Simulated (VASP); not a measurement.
InAs:

```
In As
1.0
     4.73122    0.00000    0.00000
    -2.36561    4.09736    0.00000
     0.00000    0.00000    2.91089
In As
1 1
Direct
  0.00000 0.00000 0.00000
  0.66667 0.33333 0.00000
```

| Property | Result |
| --- | --- |
| Program | VASP 6.6.1 |
| Task | relaxation of cell and atoms |
| Functional | B3LYP |
| Potentials or basis | VASP PAW PBE potentials, release 64 (In_d, As) |
| Cutoff | 600 eV |
| k mesh | 4 × 4 × 5 |
| Occupations | fermi-dirac, width 0.05 eV |
| Spin | no spin polarisation |

At the start: pressure 3.3 GPa; volume 28.21 Å³/atom.

Where does the relaxation end?

Over 10 steps the energy falls by 28.9 meV/atom and the volume is 30.07 Å³/atom (+6.6 %); space group P-6m2 (No. 187, to 0.1 Å) before and after.

Step by step:
| step | energy change (eV) | largest force (eV/Å) | pressure (GPa) | volume (Å³) |
| --- | --- | --- | --- | --- |
| 1 | 0.0000 | 0.0001 | 3.25 | 56.43 |
| 2 | -0.0544 | 0.0034 | -0.68 | 61.20 |
| 3 | -0.0576 | 0.0304 | -0.11 | 60.28 |
| 4 | -0.0576 | 0.0306 | -0.06 | 60.20 |
| 5 | -0.0578 | 0.0071 | 0.04 | 60.08 |
| 6 | -0.0578 | 0.0000 | 0.06 | 60.04 |
| 7 | -0.0578 | 0.0026 | 0.07 | 60.05 |
| 8 | -0.0578 | 0.0049 | 0.06 | 60.07 |
| 9 | -0.0578 | 0.0068 | 0.04 | 60.07 |
| 10 | -0.0578 | 0.0013 | 0.00 | 60.14 |

Final structure:
```
In As
1.0
     4.89005    0.00464    0.00000
    -2.44101    4.23723    0.00000
     0.00000    0.00000    2.90089
In As
1 1
Direct
  0.99978 0.00022 0.00000
  0.66689 0.33311 0.00000
```

Caveat: the k points lie up to 0.43 Å⁻¹ apart in the final cell, too coarse for converged energies and pressures of a metal; the PAW data sets were made with another functional, which shifts forces and pressure a little.

Cost: the B3LYP cell relaxation behind this (2 atoms in its input) needed 78 min of wall time on 2 MPI ranks of Intel Xeon Platinum 8488C (Sapphire Rapids). Command: `mpirun -np 2 vasp_std > vasp.out`. The host was shared with other jobs.
